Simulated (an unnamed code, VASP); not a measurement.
## One calculation of Sn, two programs

```
Sn
1.0
    -3.07189    3.07189    1.42403
     3.07189   -3.07189    1.42403
     3.07189    3.07189   -1.42403
Sn
2
Direct
  0.75000 0.25000 0.50000
  0.00000 0.00000 0.00000
```

Alike in both runs: task single point; functional PBEsol; k mesh 24 × 24 × 24; occupations gaussian, width 0.15 eV; no spin polarisation.

|  | VASP | unnamed code |
| --- | --- | --- |
| version | VASP 6.6.1 | unnamed code |
| potentials or method | VASP PAW PBE potentials, release 64 (Sn_d) | scalar-relativistic, plane waves, PAW |
| plane-wave cutoff (eV) | 520 | 420 |
| valence electrons in the cell | 28 | 28 |

VASP gave:

| Property | Result |
| --- | --- |
| gap on the k mesh at the Fermi level (eV) | none |
| pressure (GPa) | 2.2 |
| traceless stress, the component that is largest in VASP (GPa) | 10.07 |

Problem. What did the unnamed code give for the same quantities?

Solution. gap on the k mesh at the Fermi level (eV): none; pressure (GPa): 2.3; traceless stress, the component that is largest in VASP (GPa): 10.09.

VASP's potentials were made for PBE, not for PBEsol. A gap of «none» marks a metal or a gap that the smearing closes.

How long it took:

- unnamed code: 58 s of wall time on 1 thread of an Intel Xeon at 2.7 GHz, started by `dft run input.yaml --threads 1 --pin off --max-ram 2560MiB --backend cpu --events-out ev --progress --plain --runs-dir out`.

Each time is that of a single run on a shared host, so it is rough. A run may also have computed things that aren't shown. The unnamed code was a development build. These times show the scale of the cost.
